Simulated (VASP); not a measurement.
# Cu2O (Pn-3m) in VASP: vibrations by perturbation theory with LDA

Aim: the vibrations by perturbation theory of Cu2O with LDA.

All numbers are computed with VASP 6.6.1; they aren't measurements. Logs are shortened: lines on timing, memory, paths and dates and some standing lists are left out, and cuts for length are marked.

## Step 1: The cell of the first run

The structure is cubic, space group Pn-3m (No. 224). The conventional cell has a = 4.269 Å, b = 4.269 Å, c = 4.269 Å, α = 90.00°, β = 90.00°, γ = 90.00°. Cu (site symmetry -3m) has 2 O at 1.85 Å within 2.5 Å. Within 2.5 Å of O (site symmetry -43m) lie 4 Cu at 1.85 Å.

## Step 2: Vibrations by perturbation theory, LDA

INCAR

```
SYSTEM = Cu2O
ALGO = Normal
EDIFF = 1E-8
ENCUT = 600
GGA = CA
GGA_COMPAT = .FALSE.
IBRION = 8
ISIF = 2
ISMEAR = 0
LASPH = .TRUE.
LCHARG = .FALSE.
LEPSILON = .TRUE.
LREAL = .FALSE.
LWAVE = .FALSE.
NBANDS = 37
NELM = 120
NSW = 1
PREC = Accurate
SIGMA = 0.01
```

KPOINTS

```
k-points
0
G
  8 8 8
  0 0 0
```

POSCAR

```
Cu2O
1.0
    4.2685000000      0.0000000000      0.0000000000
    0.0000000000      4.2685000000      0.0000000000
    0.0000000000      0.0000000000      4.2685000000
Cu O
4 2
Direct
    0.2500000000      0.2500000000      0.2500000000
    0.2500000000      0.7500000000      0.7500000000
    0.7500000000      0.7500000000      0.2500000000
    0.7500000000      0.2500000000      0.7500000000
    0.0000000000      0.0000000000      0.0000000000
    0.5000000000      0.5000000000      0.5000000000
```

Potentials or basis: VASP PAW LDA potentials, release 64 (Cu, O).

Launch:

```sh
> cat potpaw_LDA.64/Cu/POTCAR potpaw_LDA.64/O/POTCAR > POTCAR
> mpirun -np 1 vasp_std > vasp.out
```

OUTCAR:

```text
SYSTEM = Cu2O
   EDIFF = 1E-8
   ENCUT = 600
   GGA = CA
   IBRION = 8
   ISIF = 2
   ISMEAR = 0
   LASPH = .TRUE.
   LEPSILON = .TRUE.
   LREAL = .FALSE.
   NELM = 120
   NSW = 1
   PREC = Accurate

 ion  position               nearest neighbor table
   1  0.250  0.250  0.250-   5 1.85   6 1.85
   2  0.250  0.750  0.750-   5 1.85   6 1.85
   3  0.750  0.750  0.250-   5 1.85   6 1.85
   4  0.750  0.250  0.750-   5 1.85   6 1.85
   5  0.000  0.000  0.000-   1 1.85   2 1.85   3 1.85   4 1.85
   6  0.500  0.500  0.500-   1 1.85   2 1.85   3 1.85   4 1.85

  LATTYP: Found a simple cubic cell.
 ALAT       =     4.2685000000

  Lattice vectors:

 A1 = (   4.2685000000,   0.0000000000,   0.0000000000)
 A2 = (   0.0000000000,   4.2685000000,   0.0000000000)
 A3 = (   0.0000000000,   0.0000000000,   4.2685000000)

Analysis of symmetry for initial positions (statically):
=====================================================================
 Subroutine PRICEL returns:
 Original cell was already a primitive cell.

 Routine SETGRP: Setting up the symmetry group for a
 simple cubic supercell.

 Subroutine GETGRP returns: Found 48 space group operations
 (whereof 24 operations were pure point group operations)
 out of a pool of 48 trial point group operations.

The static configuration has the point symmetry T_d .
 The point group associated with its full space group is O_h .

Analysis of symmetry for dynamics (positions and initial velocities):
=====================================================================
 Subroutine PRICEL returns:
 Original cell was already a primitive cell.

 Routine SETGRP: Setting up the symmetry group for a
 simple cubic supercell.

 Subroutine GETGRP returns: Found 48 space group operations
 (whereof 24 operations were pure point group operations)
 out of a pool of 48 trial point group operations.

The dynamic configuration has the point symmetry T_d .
 The point group associated with its full space group is O_h .

 Subroutine INISYM returns: Found 48 space group operations
 (whereof 24 operations are pure point group operations),
 and found     1 'primitive' translations

----------------------------------------------------------------------------------------

                                     Primitive cell

  volume of cell :      77.7725

  direct lattice vectors                    reciprocal lattice vectors
[... 1206 lines left out ...]
  x     0.00000     0.00000     0.00000    -0.00000     0.00000     0.00000
  y    -0.00000     0.00000     0.00000     0.00000     0.00000    -0.00000
  z    -0.00000    -0.00000     0.00000     0.00000     0.00000     0.00000

 PIEZOELECTRIC TENSOR (including local field effects)  for field in x, y, z        (C/m^2)
          XX          YY          ZZ          XY          YZ          ZX
  --------------------------------------------------------------------------------
  x     0.00000     0.00000     0.00000    -0.00000     0.00000     0.00000
  y    -0.00000     0.00000     0.00000     0.00000     0.00000    -0.00000
  z    -0.00000    -0.00000     0.00000     0.00000     0.00000     0.00000

 BORN EFFECTIVE CHARGES (including local field effects) (in |e|, cummulative output)
 ---------------------------------------------------------------------------------
 ion    1
    1     0.82203     0.38789     0.38789
    2     0.38789     0.82203     0.38789
    3     0.38789     0.38789     0.82203
 ion    2
    1     0.82203    -0.38789    -0.38789
    2    -0.38789     0.82203     0.38789
    3    -0.38789     0.38789     0.82203
 ion    3
    1     0.82203     0.38789    -0.38789
    2     0.38789     0.82203    -0.38789
    3    -0.38789    -0.38789     0.82203
 ion    4
    1     0.82203    -0.38789     0.38789
    2    -0.38789     0.82203    -0.38789
    3     0.38789    -0.38789     0.82203
 ion    5
    1    -1.64407     0.00000     0.00000
    2     0.00000    -1.64407     0.00000
    3     0.00000    -0.00000    -1.64407
 ion    6
    1    -1.64407     0.00000     0.00000
    2     0.00000    -1.64407    -0.00000
    3     0.00000    -0.00000    -1.64407

 INTERNAL STRAIN TENSOR FOR ION    6 for displacements in x,y,z  (eV/Angst):
          X           Y           Z          XY          YZ          ZX
  --------------------------------------------------------------------------------
  x     0.00000     0.00000     0.00000     0.00000   -13.91225     0.00000
  y    -0.00000     0.00000    -0.00000     0.00000     0.00000   -13.91225
  z     0.00000     0.00000     0.00000   -13.91225     0.00000     0.00000

 SECOND DERIVATIVES (NOT SYMMETRIZED)
 ------------------------------------
               1X          1Y          1Z          2X          2Y          2Z          3X          3Y          3Z          4X          4Y          4Z          5X          5Y          5Z          6X          6Y          6Z
  1X    -8.780559   -7.153476   -7.153476   -0.461921    0.286834    0.286834    0.213905    0.732873   -0.286123    0.213905   -0.286123    0.732873    4.407335    3.209946    3.209946    4.407335    3.209946    3.209946
  1Y    -7.153476   -8.780559   -7.153476   -0.286123    0.213905    0.732873    0.732873    0.213905   -0.286123    0.286834   -0.461921    0.286834    3.209946    4.407335    3.209946    3.209946    4.407335    3.209946
  1Z    -7.153476   -7.153476   -8.780559   -0.286123    0.732873    0.213905    0.286834    0.286834   -0.461921    0.732873   -0.286123    0.213905    3.209946    3.209946    4.407335    3.209946    3.209946    4.407335
  2X    -0.461921   -0.286834   -0.286834   -8.780559    7.153476    7.153476    0.213905    0.286123   -0.732873    0.213905   -0.732873    0.286123    4.407335   -3.209946   -3.209946    4.407335   -3.209946   -3.209946
  2Y     0.286123    0.213905    0.732873    7.153476   -8.780559   -7.153476   -0.286834   -0.461921    0.286834   -0.732873    0.213905   -0.286123   -3.209946    4.407335    3.209946   -3.209946    4.407335    3.209946
  2Z     0.286123    0.732873    0.213905    7.153476   -7.153476   -8.780559   -0.732873   -0.286123    0.213905   -0.286834    0.286834   -0.461921   -3.209946    3.209946    4.407335   -3.209946    3.209946    4.407335
  3X     0.213905    0.732873    0.286123    0.213905   -0.286123   -0.732873   -8.780559   -7.153476    7.153476   -0.461921    0.286834   -0.286834    4.407335    3.209946   -3.209946    4.407335    3.209946   -3.209946
  3Y     0.732873    0.213905    0.286123    0.286834   -0.461921   -0.286834   -7.153476   -8.780559    7.153476   -0.286123    0.213905   -0.732873    3.209946    4.407335   -3.209946    3.209946    4.407335   -3.209946
  3Z    -0.286834   -0.286834   -0.461921   -0.732873    0.286123    0.213905    7.153476    7.153476   -8.780559    0.286123   -0.732873    0.213905   -3.209946   -3.209946    4.407335   -3.209946   -3.209946    4.407335
  4X     0.213905    0.286123    0.732873    0.213905   -0.732873   -0.286123   -0.461921   -0.286834    0.286834   -8.780559    7.153476   -7.153476    4.407335   -3.209946    3.209946    4.407335   -3.209946    3.209946
  4Y    -0.286834   -0.461921   -0.286834   -0.732873    0.213905    0.286123    0.286123    0.213905   -0.732873    7.153476   -8.780559    7.153476   -3.209946    4.407335   -3.209946   -3.209946    4.407335   -3.209946
  4Z     0.732873    0.286123    0.213905    0.286834   -0.286834   -0.461921   -0.286123   -0.732873    0.213905   -7.153476    7.153476   -8.780559    3.209946   -3.209946    4.407335    3.209946   -3.209946    4.407335
  5X     4.437198    3.210705    3.210705    4.437198   -3.210705   -3.210705    4.437198    3.210705   -3.210705    4.437198   -3.210705    3.210705  -16.459781    0.000000   -0.000000   -1.289012    0.000000    0.000000
  5Y     3.210705    4.437198    3.210705   -3.210705    4.437198    3.210705    3.210705    4.437198   -3.210705   -3.210705    4.437198   -3.210705   -0.000000  -16.459781    0.000000    0.000000   -1.289012    0.000000
  5Z     3.210705    3.210705    4.437198   -3.210705    3.210705    4.437198   -3.210705   -3.210705    4.437198    3.210705   -3.210705    4.437198    0.000000    0.000000  -16.459781    0.000000    0.000000   -1.289012
  6X     4.437198    3.210705    3.210705    4.437198   -3.210705   -3.210705    4.437198    3.210705   -3.210705    4.437198   -3.210705    3.210705   -1.289012    0.000000    0.000000  -16.459781    0.000000   -0.000000
  6Y     3.210705    4.437198    3.210705   -3.210705    4.437198    3.210705    3.210705    4.437198   -3.210705   -3.210705    4.437198   -3.210705    0.000000   -1.289012    0.000000   -0.000000  -16.459781    0.000000
  6Z     3.210705    3.210705    4.437198   -3.210705    3.210705    4.437198   -3.210705   -3.210705    4.437198    3.210705   -3.210705    4.437198    0.000000    0.000000   -1.289012    0.000000    0.000000  -16.459781

 Eigenvectors and eigenvalues of the dynamical matrix
 ----------------------------------------------------

   1 f  =   18.533855 THz   116.451643 2PiTHz  618.222844 cm-1    76.649829 meV
             X         Y         Z           dx          dy          dz
      1.067125  1.067125  1.067125     0.043153    0.088737    0.057853
      1.067125  3.201375  3.201375    -0.177634    0.193819    0.162935
      3.201375  3.201375  1.067125     0.043153    0.088737   -0.057853
      3.201375  1.067125  3.201375    -0.177634    0.193819   -0.162935
      0.000000  0.000000  0.000000     0.268809   -0.564793    0.000000
      2.134250  2.134250  2.134250     0.268809   -0.564793    0.000000
[... 145 lines left out ...]
  18 f/i=    0.029078 THz     0.182704 2PiTHz    0.969946 cm-1     0.120258 meV
             X         Y         Z           dx          dy          dz
      1.067125  1.067125  1.067125    -0.013355    0.000833   -0.471357
      1.067125  3.201375  3.201375    -0.016569    0.000731   -0.471458
      3.201375  3.201375  1.067125    -0.016563   -0.002375   -0.471464
      3.201375  1.067125  3.201375    -0.013361   -0.002477   -0.471362
      0.000000  0.000000  0.000000    -0.007446   -0.000409   -0.234584
      2.134250  2.134250  2.134250    -0.007446   -0.000409   -0.234584

--------------------------------------------------------------------------------------------------------

 MACROSCOPIC STATIC DIELECTRIC TENSOR IONIC CONTRIBUTION
 ------------------------------------------------------
           0.837866     0.000000     0.000000
           0.000000     0.837866    -0.000000
          -0.000000    -0.000000     0.837866
 ------------------------------------------------------

 ELASTIC MODULI CONTR FROM IONIC RELAXATION (kBar)
 Direction    XX          YY          ZZ          XY          YZ          ZX
 --------------------------------------------------------------------------------
 XX          -0.0000      0.0000      0.0000      0.0000     -0.0000     -0.0000
 YY           0.0000     -0.0000      0.0000      0.0000      0.0000     -0.0000
 ZZ           0.0000      0.0000     -0.0000      0.0000      0.0000     -0.0000
 XY           0.0000      0.0000      0.0000   -525.6565     -0.0000      0.0000
 YZ          -0.0000      0.0000      0.0000     -0.0000   -525.6565     -0.0000
 ZX          -0.0000     -0.0000     -0.0000      0.0000     -0.0000   -525.6565
 --------------------------------------------------------------------------------

 PIEZOELECTRIC TENSOR IONIC CONTR  for field in x, y, z        (C/m^2)
          XX          YY          ZZ          XY          YZ          ZX
  --------------------------------------------------------------------------------
  x     0.00000     0.00000    -0.00000    -0.00000    -0.00000     0.00000
  y    -0.00000    -0.00000     0.00000    -0.00000    -0.00000    -0.00000
  z    -0.00000    -0.00000     0.00000     0.00000    -0.00000     0.00000
```

Wall time 49 min (1 thread of Oxide Virtual Turin-like, shared host); peak memory 1 GiB.

Results:

| Item | Value |
| --- | --- |
| Electronic dielectric tensor (diagonal) | 9.05 |
| Born charges (mean of the diagonal) | Cu +0.82; O -1.64 e |
| Highest phonon frequency at Γ, LO-TO splitting left out | 618 cm⁻¹ |

Phonon frequencies in cm⁻¹ (negative: imaginary):
```tsv
q point	frequencies
(0.000, 0.000, 0.000)	-1 -1 -1 66 66 66 72 72 155 155 155 337 508 508 508 618 618 618
```

Electronic dielectric tensor:
```
9.05 0.00 0.00
0.00 9.05 0.00
0.00 0.00 9.05
```

Born effective charge tensors (e):
atom 1, Cu
```
0.82 0.39 0.39
0.39 0.82 0.39
0.39 0.39 0.82
```
atom 2, Cu
```
 0.82 -0.39 -0.39
-0.39  0.82  0.39
-0.39  0.39  0.82
```
atom 3, Cu
```
 0.82  0.39 -0.39
 0.39  0.82 -0.39
-0.39 -0.39  0.82
```
atom 4, Cu
```
 0.82 -0.39  0.39
-0.39  0.82 -0.39
 0.39 -0.39  0.82
```
atom 5, O
```
-1.64  0.00  0.00
 0.00 -1.64  0.00
 0.00  0.00 -1.64
```
atom 6, O
```
-1.64  0.00  0.00
 0.00 -1.64  0.00
 0.00  0.00 -1.64
```

Caveat: the cell stands under pressure or tension, which shifts response properties.
